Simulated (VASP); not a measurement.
**MgSe: single point with PBE+D4**

The system is MgSe.

```
Mg Se
1.0
     0.00000    2.96893    2.96893
     2.96893    0.00000    2.96893
     2.96893    2.96893    0.00000
Mg Se
1 1
Direct
  0.00000 0.00000 0.00000
  0.25000 0.25000 0.25000
```

```json
{
  "Program": "VASP 6.6.1",
  "Task": "single point",
  "Functional": "PBE",
  "Dispersion": "D4",
  "Potentials or basis": "VASP PAW PBE potentials, release 64 (Mg, Se)",
  "Cutoff": "600 eV",
  "k mesh": "4 × 4 × 4",
  "Occupations": "gaussian, width 0.1 eV",
  "Spin": "no spin polarisation"
}
```

| Item | Value |
| --- | --- |
| Pressure | -0.2 GPa |
| Band gap on the k mesh | 2.65 eV, direct |
| Dispersion energy per atom | -0.233 eV |

Levels at points of the mesh, in eV from the valence-band top:
| k point | band 1 | band 2 | band 3 | band 4 | band 5 | band 6 | band 7 | band 8 |
| --- | --- | --- | --- | --- | --- | --- | --- | --- |
| (0.00, 0.00, 0.00) | -11.61 | 0.00 | 0.00 | 0.00 | 2.65 | 7.12 | 7.12 | 7.12 |
| (0.50, 0.00, 0.00) | -11.05 | -3.22 | -0.37 | -0.37 | 4.23 | 6.93 | 6.93 | 8.20 |
| (0.50, 0.50, 0.00) | -10.86 | -2.95 | -1.11 | -1.11 | 3.42 | 4.89 | 10.75 | 11.30 |

Run time: 9.3 s on 1 thread of AMD EPYC 7R13 Processor (Zen 3) (shared host), peak memory 0.17 GiB.

Caveat: the k points lie up to 0.46 Å⁻¹ apart. As with any semilocal functional, this PBE gap is likely too small.
